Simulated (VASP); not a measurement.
# Sn2Sb3Te2 (P-62m) in VASP: single point with PBE

Aim: the single point of Sn2Sb3Te2 with PBE.

Everything below comes from runs of VASP 6.6.1. Logs are shortened: lines on timing, memory, paths and dates and some standing lists are left out, and cuts for length are marked.

**1. The cell of the first run**

Symmetry: P-62m, No. 189, hexagonal system. The conventional cell has a = 6.541 Å, b = 6.541 Å, c = 5.664 Å, α = 90.00°, β = 90.00°, γ = 120.00°. Within 3.8 Å of Sn (site symmetry -62m) lie 2 Sn at 2.83 Å and 6 Te at 3.78 Å. Sn (site symmetry -62m) has 2 Sn at 2.83 Å and 6 Sb at 2.97 to 3.58 Å within 3.7 Å. Sb (site symmetry m2m) has 2 Sn at 2.97 to 3.58 Å and 4 Sb at 3.31 Å and 4 Te at 3.42 Å within 3.9 Å. Te (site symmetry -6) has 6 Sb at 3.42 Å and 3 Te at 3.78 Å and 3 Sn at 3.78 Å within 4.5 Å.

The cell was generated, and may not be a known phase.

**2. Single point, PBE**

Contents of INCAR:

```
SYSTEM = Sn2Sb3Te2
PREC = Accurate
ENCUT = 500
EDIFF = 1E-6
ISMEAR = 0
SIGMA = 0.2
LREAL = .False.
LASPH = .True.
NELM = 120
ALGO = Normal
ISIF = 2
LWAVE = .False.
LCHARG = .False.
GGA = PE
NBANDS = 36
GGA_COMPAT = .False.
```

Contents of KPOINTS:

```
regular mesh
0
Gamma
  3 3 3
  0 0 0
```

Contents of POSCAR:

```
Sn2Sb3Te2
1.0
    6.5406493757      0.0000000030      0.0000000000
   -3.2703246905      5.6643685151      0.0000000000
    0.0000000000      0.0000000000      5.6641717262
Sn Sb Te
2 3 2
Direct
    0.0000000000      0.0000000000      0.0000000000
    0.0000000000      0.0000000000      0.5000000000
    0.5466022379      0.0000000000      0.5000000000
    0.0000000000      0.5466022379      0.5000000000
    0.4533977621      0.4533977621      0.5000000000
    0.3333333333      0.6666666667      0.0000000000
    0.6666666667      0.3333333333      0.0000000000
```

Potentials or basis: VASP PAW PBE potentials, release 64 (Sn_d, Sb, Te).

The run is started by

```
$ cat potpaw_PBE.64/Sn_d/POTCAR potpaw_PBE.64/Sb/POTCAR potpaw_PBE.64/Te/POTCAR > POTCAR
$ mpirun -np 1 vasp_std > vasp.out
```

OUTCAR:

```text
SYSTEM = Sn2Sb3Te2
   PREC = Accurate
   ENCUT = 500
   EDIFF = 1E-6
   ISMEAR = 0
   LREAL = .False.
   LASPH = .True.
   NELM = 120
   ISIF = 2
   GGA = PE

 ion  position               nearest neighbor table
   1  0.000  0.000  0.000-   2 2.83   2 2.83
   2  0.000  0.000  0.500-   1 2.83   1 2.83   5 2.97   3 2.97   4 2.97   5 3.58   3 3.58   4 3.58

   3  0.547  0.000  0.500-   2 2.97   4 3.31   4 3.31   5 3.31   5 3.31   7 3.42   7 3.42   6 3.42
                             6 3.42   2 3.58
   4  0.000  0.547  0.500-   2 2.97   3 3.31   3 3.31   5 3.31   5 3.31   6 3.42   6 3.42   7 3.42
                             7 3.42   2 3.58
   5  0.453  0.453  0.500-   2 2.97   4 3.31   4 3.31   3 3.31   3 3.31   7 3.42   7 3.42   6 3.42
                             6 3.42   2 3.58
   6  0.333  0.667  0.000-   4 3.42   4 3.42   3 3.42   3 3.42   5 3.42   5 3.42
   7  0.667  0.333  0.000-   3 3.42   3 3.42   4 3.42   4 3.42   5 3.42   5 3.42

  LATTYP: Found a hexagonal cell.
 ALAT       =     6.5406493757
 C/A-ratio  =     0.8659953165

  Lattice vectors:

 A1 = (   6.5406493757,   0.0000000030,   0.0000000000)
 A2 = (  -3.2703246905,   5.6643685151,   0.0000000000)
 A3 = (   0.0000000000,   0.0000000000,   5.6641717262)

Analysis of symmetry for initial positions (statically):
=====================================================================
 Subroutine PRICEL returns:
 Original cell was already a primitive cell.

 Routine SETGRP: Setting up the symmetry group for a
 hexagonal supercell.

 Subroutine GETGRP returns: Found 12 space group operations
 (whereof 12 operations were pure point group operations)
 out of a pool of 24 trial point group operations.

The static configuration has the point symmetry D_3h.

Analysis of symmetry for dynamics (positions and initial velocities):
=====================================================================
 Subroutine PRICEL returns:
 Original cell was already a primitive cell.

 Routine SETGRP: Setting up the symmetry group for a
 hexagonal supercell.

 Subroutine GETGRP returns: Found 12 space group operations
 (whereof 12 operations were pure point group operations)
 out of a pool of 24 trial point group operations.

The dynamic configuration has the point symmetry D_3h.

 Subroutine INISYM returns: Found 12 space group operations
 (whereof 12 operations are pure point group operations),
 and found     1 'primitive' translations

----------------------------------------------------------------------------------------

                                     Primitive cell

  volume of cell :     209.8499

  direct lattice vectors                    reciprocal lattice vectors
     6.540649376  0.000000003  0.000000000     0.152890018  0.088271093  0.000000000
    -3.270324690  5.664368515  0.000000000    -0.000000000  0.176542186  0.000000000
     0.000000000  0.000000000  5.664171726     0.000000000  0.000000000  0.176548320

  length of vectors
     6.540649376  6.540649376  5.664171726     0.176542186  0.176542186  0.176548320

  position of ions in fractional coordinates (direct lattice)
     0.000000000  0.000000000  0.000000000
     0.000000000  0.000000000  0.500000000
     0.546602238  0.000000000  0.500000000
     0.000000000  0.546602238  0.500000000
     0.453397762  0.453397762  0.500000000
     0.333333333  0.666666667  0.000000000
     0.666666667  0.333333333  0.000000000

  ion indices of the primitive-cell ions
   primitive index   ion index
                 1           1
                 2           2
                 3           3
                 4           4
                 5           5
                 6           6
                 7           7

----------------------------------------------------------------------------------------

 KPOINTS: regular mesh

Automatic generation of k-mesh.
 Grid dimensions read from file:
 generate k-points for:    3    3    3

 Generating k-lattice:

  Cartesian coordinates                     Fractional coordinates (reciprocal lattice)
     0.050963339  0.029423698  0.000000000     0.333333333  0.000000000  0.000000000
    -0.000000000  0.058847395  0.000000000     0.000000000  0.333333333  0.000000000
     0.000000000  0.000000000  0.058849440     0.000000000  0.000000000  0.333333333

  Length of vectors
     0.058847395  0.058847395  0.058849440

  Shift w.r.t. Gamma in fractional coordinates (k-lattice)
     0.000000000  0.000000000  0.000000000

 Subroutine IBZKPT returns following result:
 ===========================================

 Found      6 irreducible k-points:

 Following reciprocal coordinates:
            Coordinates               Weight
  0.000000  0.000000  0.000000      1.000000
  0.333333  0.000000  0.000000      6.000000
  0.333333  0.333333  0.000000      2.000000
  0.000000  0.000000  0.333333      2.000000
  0.333333  0.000000  0.333333     12.000000
  0.333333  0.333333  0.333333      4.000000
   k-points           NKPTS =      6   k-points in BZ     NKDIM =      6   number of bands    NBANDS=     36
   number of dos      NEDOS =    301   number of ions     NIONS =      7
   total plane-waves  NPLWV =  96768
   dimension x,y,z NGX =    48 NGY =   48 NGZ =   42
   dimension x,y,z NGXF=    96 NGYF=   96 NGZF=   84
   ions per type =               2   3   2
   NGX,Y,Z   is equivalent  to a cutoff of  12.20, 12.20, 12.33 a.u.
   NGXF,Y,Z  is equivalent  to a cutoff of  24.40, 24.40, 24.65 a.u.
 SYSTEM =  Sn2Sb3Te2
   PREC   = accura    normal or accurate (medium, high low for compatibility)
   ISTART =      0    job   : 0-new  1-cont  2-samecut
   ICHARG =      2    charge: 1-file 2-atom 10-const
   ISPIN  =      1    spin polarized calculation?
   LNONCOLLINEAR =      F non collinear calculations
   LSORBIT =      F    spin-orbit coupling
   LASPH  =      T    aspherical Exc in radial PAW
   ENCUT  =  500.0 eV  36.75 Ry    6.06 a.u.  11.93 11.93 10.33*2*pi/ulx,y,z
   NELM   =    120;   NELMIN=  2; NELMDL= -5     # of ELM steps
   EDIFF  = 0.1E-05   stopping-criterion for ELM
   LREAL  =      F    real-space projection
   EDIFFG = 0.1E-04   stopping-criterion for IOM
   NSW    =      0    number of steps for IOM
   IBRION =     -1    ionic relax: 0-MD 1-quasi-New 2-CG
   NFREE  =      0    steps in history (QN), initial steepest desc. (CG)
   ISIF   =      2    stress and relaxation
   ISYM   =      2    0-nonsym 1-usesym 2-fastsym
   POTIM  = 0.5000    time-step for ionic-motion
   TEBEG  =    0.0;   TEEND  =   0.0 temperature during run
   PSTRESS=    0.0 pullay stress
   NELECT =      55.0000    total number of electrons
   NUPDOWN=      -1.0000    fix difference up-down
   EMIN   =  10.00;   EMAX   =-10.00  energy-range for DOS
   EFERMI =   0.00;   METHOD = LEGACY
   ISMEAR =     0;   SIGMA  =   0.20  broadening in eV -4-tet -1-fermi 0-gaus
   EFERMI_NEDOS =   21; number of points for ismear=-14 and -15
   IALGO  =     38    algorithm
   IMIX   =      4    mixing-type and parameters
     AMIX     =   0.40;   BMIX     =  1.00
     AMIX_MAG =   1.60;   BMIX_MAG =  1.00
  volume/ion in A,a.u.               =      29.98       202.31
  Fermi-wavevector in a.u.,A,eV,Ry     =   1.047674  1.979817 14.934036  1.097621
  Thomas-Fermi vector in A             =   2.182564
   LORBIT       =      0    0 simple, 1 ext, 2 COOP (PROOUT), +10 PAW based schemes
   GGA     = PE    functional components
   LHFCALC =     F    Hartree Fock is set to
   AEXX    =    0.0000 exact exchange contribution
   IVDW    =     0    specifies the selected vdW correction
   LEPSILON=     F    determine dielectric tensor
   LRPA    =     F    only Hartree local field effects (RPA)
 non-spin polarized calculation
 Gauss-broadening in eV      SIGMA  =   0.20
  energy-cutoff  :      500.00
  volume of cell :      209.85
 maximum number of plane-waves:      5388
 NGX is ok and might be reduce to    48

 number of electron      55.0000010 magnetization

 Free energy of the ion-electron system (eV)
  ---------------------------------------------------
  ext. energy  EPLUGINS =         0.00000000
  ---------------------------------------------------
  free energy    TOTEN  =       -24.52666289 eV

  energy without entropy =      -24.47612371  energy(sigma->0) =      -24.50139330

 E-fermi :   7.0720     XC(G=0):  -9.7524

 val. band max:        6.9308180169   @ k =   0.3333   0.3333   0.0000
 cond. band min:       7.2178255159   @ k =   0.0000   0.0000   0.3333
 fundamental gap:      0.2870074991
 Fermi energy:         7.0720484771

 k-point     1 :       0.0000    0.0000    0.0000
  band No.  band energies     occupation
      1     -15.2443      2.00000
      2     -15.0901      2.00000
      3     -15.0901      2.00000
      4     -15.0643      2.00000
      5     -15.0643      2.00000
      6     -14.6207      2.00000
[... 28 lines left out ...]
     35      10.8090      0.00000
     36      10.9883      0.00000

 k-point     2 :       0.3333    0.0000    0.0000
  band No.  band energies     occupation
      1     -15.2442      2.00000
      2     -15.0902      2.00000
      3     -15.0901      2.00000
      4     -15.0643      2.00000
      5     -15.0643      2.00000
      6     -14.6209      2.00000
[... 28 lines left out ...]
     35      10.0045      0.00000
     36      11.0337      0.00000

 k-point     3 :       0.3333    0.3333    0.0000
  band No.  band energies     occupation
      1     -15.2442      2.00000
      2     -15.0901      2.00000
      3     -15.0901      2.00000
      4     -15.0643      2.00000
      5     -15.0643      2.00000
      6     -14.6208      2.00000
[... 28 lines left out ...]
     35       9.5242      0.00000
     36      10.4009      0.00000

 k-point     4 :       0.0000    0.0000    0.3333
  band No.  band energies     occupation
      1     -15.1191      2.00000
      2     -15.0898      2.00000
      3     -15.0898      2.00000
      4     -15.0416      2.00000
      5     -15.0416      2.00000
      6     -14.6410      2.00000
[... 28 lines left out ...]
     35      10.2076      0.00000
     36      12.1941      0.00000

 k-point     5 :       0.3333    0.0000    0.3333
  band No.  band energies     occupation
      1     -15.1190      2.00000
      2     -15.0899      2.00000
      3     -15.0898      2.00000
      4     -15.0416      2.00000
      5     -15.0416      2.00000
      6     -14.6409      2.00000
[... 28 lines left out ...]
     35       9.6939      0.00000
     36      10.7450      0.00000

 k-point     6 :       0.3333    0.3333    0.3333
  band No.  band energies     occupation
      1     -15.1190      2.00000
      2     -15.0898      2.00000
      3     -15.0898      2.00000
      4     -15.0416      2.00000
      5     -15.0416      2.00000
      6     -14.6409      2.00000
[... 28 lines left out ...]
     35       9.2860      0.00000
     36       9.7662      0.00000

------------------------ aborting loop because EDIFF is reached ----------------------------------------

  FORCE on cell =-STRESS in cart. coord.  units (eV):
  Direction    XX          YY          ZZ          XY          YZ          ZX
  --------------------------------------------------------------------------------------
  -------------------------------------------------------------------------------------
  Total        0.0181112      0.0181112     -0.7962564     -0.0000000      0.0000000      0.0000000
  in kB        0.1382769      0.1382769     -6.0793163     -0.0000000      0.0000000      0.0000000
  external PRESSURE =      -1.9342542 kB  Pullay stress =       0.0000000 kB

 VOLUME and BASIS-vectors are now :
 -----------------------------------------------------------------------------
  energy-cutoff  :      500.00
  volume of cell :      209.85
      direct lattice vectors                 reciprocal lattice vectors
     6.540649376  0.000000003  0.000000000     0.152890018  0.088271093  0.000000000
    -3.270324690  5.664368515  0.000000000    -0.000000000  0.176542186  0.000000000
     0.000000000  0.000000000  5.664171726     0.000000000  0.000000000  0.176548320

 POSITION                                       TOTAL-FORCE (eV/Angst)
 -----------------------------------------------------------------------------------
      0.00000      0.00000      0.00000        -0.000000      0.000000     -0.000000
      0.00000      0.00000      2.83209         0.000000      0.000000     -0.000000
      3.57513      0.00000      2.83209         0.013488      0.000000      0.000000
     -1.78757      3.09616      2.83209        -0.006744      0.011681     -0.000000
      1.48276      2.56821      2.83209        -0.006744     -0.011681      0.000000
     -0.00000      3.77625      0.00000        -0.000000      0.000000     -0.000000
      3.27032      1.88812      0.00000         0.000000      0.000000     -0.000000
 -----------------------------------------------------------------------------------
    total drift:                                0.000005      0.000008     -0.000002

  FREE ENERGIE OF THE ION-ELECTRON SYSTEM (eV)
  ---------------------------------------------------
  free  energy   TOTEN  =       -24.5266628881 eV

  energy  without entropy=      -24.4761237102  energy(sigma->0) =      -24.50139330
```

Wall time 61 s (1 thread of Intel Xeon 8481C, shared host); peak memory 0.31 GiB.

What came out:

```
Free energy            : -24.5267 eV
Pressure               : -0.2 GPa
Largest force          : 0.013 eV/Å
Band gap on the k mesh : zero (an odd number of electrons rules out a gap without spin polarisation)
```

Forces in eV/Å, atoms in the order of the input:
```
Sn   0.000  0.000  0.000
Sn   0.000  0.000  0.000
Sb   0.013  0.000  0.000
Sb  -0.007  0.012  0.000
Sb  -0.007 -0.012  0.000
Te   0.000  0.000  0.000
Te   0.000  0.000  0.000
```

Stress tensor (GPa, compression positive):
```
 0.01  0.00  0.00
 0.00  0.01  0.00
 0.00  0.00 -0.61
```

Levels at points of the mesh, in eV from the Fermi level:
```
           k point  band 25  band 26  band 27  band 28  band 29  band 30  band 31  band 32
(0.00, 0.00, 0.00)    -2.01    -1.15    -1.15    -0.59    -0.59     1.35     1.35     2.50
```

Caveat: the k points lie up to 0.37 Å⁻¹ apart, too coarse for converged energies and pressures of a metal; spin-orbit coupling is left out, which moves the levels of the heavy elements; an odd number of electrons without spin polarisation forces a metal; a magnetic or distorted state may lie lower.

The gap in the log of VASP goes by the Fermi energy; the results here count the filled bands.